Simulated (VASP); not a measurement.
Runs of VASP 6.6.1 on CsBr. The structure is that of space group Pm-3m (No. 221), or close to it. The cells are those of the table. 

```csv
task,cell,smearing,gap on the mesh (eV),pressure (GPa)
single point,"a = 4.240 Å, 2 atoms",gaussian 0.02 eV,(b),0.1
single point,"a = 4.353 Å, 2 atoms",gaussian 0.01 eV,4.15,-1.0
single point,"a = 3.628 Å, 2 atoms",gaussian 0.01 eV,(a),25.7
relaxation of cell and atoms,"relaxed to -1 GPa from a = 4.242 Å, 2 atoms",gaussian 0.01 eV,4.14,-1.0
relaxation of cell and atoms,"relaxed from a = 4.286 Å, 2 atoms",gaussian 0.02 eV,4.42,0.0
relaxation of cell and atoms,"relaxed to 25 GPa from a = 4.242 Å, 2 atoms",gaussian 0.01 eV,(c),25.0
```

Alike in all rows: level PBEsol; potentials or basis VASP PAW PBE potentials, release 64 (Cs_sv, Br); no spin polarisation; k mesh 6 × 6 × 6; cutoff (eV) 500.

Estimate the missing entries.

(a) 3.06; (b) 4.44; (c) 3.10.

Caveats: the PAW data sets were made with another functional, which shifts forces and pressure a little; spin-orbit coupling is left out, which moves the levels of the heavy elements; the cell is relaxed towards a set pressure, so the run minimises the enthalpy, not the energy (at least some runs); the cell stands under pressure (at least some runs).

A k mesh can miss the band edges, and the runs leave out spin-orbit coupling on Br, Cs.

Wall times with 2 atoms in the input: PBEsol single point (3 runs), 15 to 31 s each; PBEsol cell relaxation (3 runs), 63 s to 2.4 min each. They ran on one MPI rank of AMD EPYC 7R13. Launch command: `mpirun -np 1 vasp_std > vasp.out`. This isn't a like-for-like benchmark. The hosts were shared with other jobs, which can slow a run.
